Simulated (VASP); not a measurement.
Wanted: the native input for a VASP 6.6.1 run.

* Task: electric field gradients
* Functional: PBEsol
* Potentials or basis: VASP PAW PBE potentials, release 64 (Al, As)
* Cutoff: 400 eV
* k mesh: 11 × 11 × 11
* Occupations: fermi-dirac, width 0.05 eV
* Spin: no spin polarisation
* Dipole correction: no
* Further INCAR settings: ALGO = Normal; EDIFF = 1e-08; NBANDS = 11

The structure of AlAs lies in POSCAR:

```
AlAs
1.0
    0.0283040000      2.8445520000      2.8445520000
    2.8445520000      0.0283040000      2.8445520000
    2.8445520000      2.8445520000      0.0283040000
Al As
1 1
Direct
    0.0000000000      0.0000000000      0.0000000000
    0.7500000000      0.7500000000      0.7500000000
```

This cell differs from its parent crystal: equal xy, yz and zx shear strains of +1 %.

One way to write it, as run:

INCAR

```
ALGO = Normal
EDIFF = 1E-8
ENCUT = 400
GGA = PS
GGA_COMPAT = F
ISIF = 2
ISMEAR = -1
LASPH = T
LCHARG = F
LEFG = T
LREAL = F
LWAVE = F
NBANDS = 11
NELM = 120
PREC = Accurate
SIGMA = 0.05
```

KPOINTS

```
k-points
0
Gamma
  11 11 11
```

Potentials or basis: VASP PAW PBE potentials, release 64 (Al, As).

The run is started by

```bash
$ cat potpaw_PBE.64/Al/POTCAR potpaw_PBE.64/As/POTCAR > POTCAR
$ mpirun -np 1 vasp_std > vasp.out
```

It gave:

The pressure is 0.8 GPa, the largest force is 0.136 eV/Å and the band gap on the k mesh is 1.34 eV (least direct gap 1.95 eV). The largest electric field gradient by atom is Al +3.0; As +10.1 V/Å².

Caveat: the cell differs from its parent crystal (equal xy, yz and zx shear strains of +1 %); without QUAD_EFG the Cq values of the log hold for a quadrupole moment of 1 mb, not for the nuclei; the PAW data sets were made with another functional, which shifts forces and pressure a little.

Wall time 44 s on 1 thread of Intel(R) Xeon(R) Platinum 8259CL CPU @ 2.50GHz (Skylake/Cascade Lake), on a shared host, peak memory 0.19 GiB.
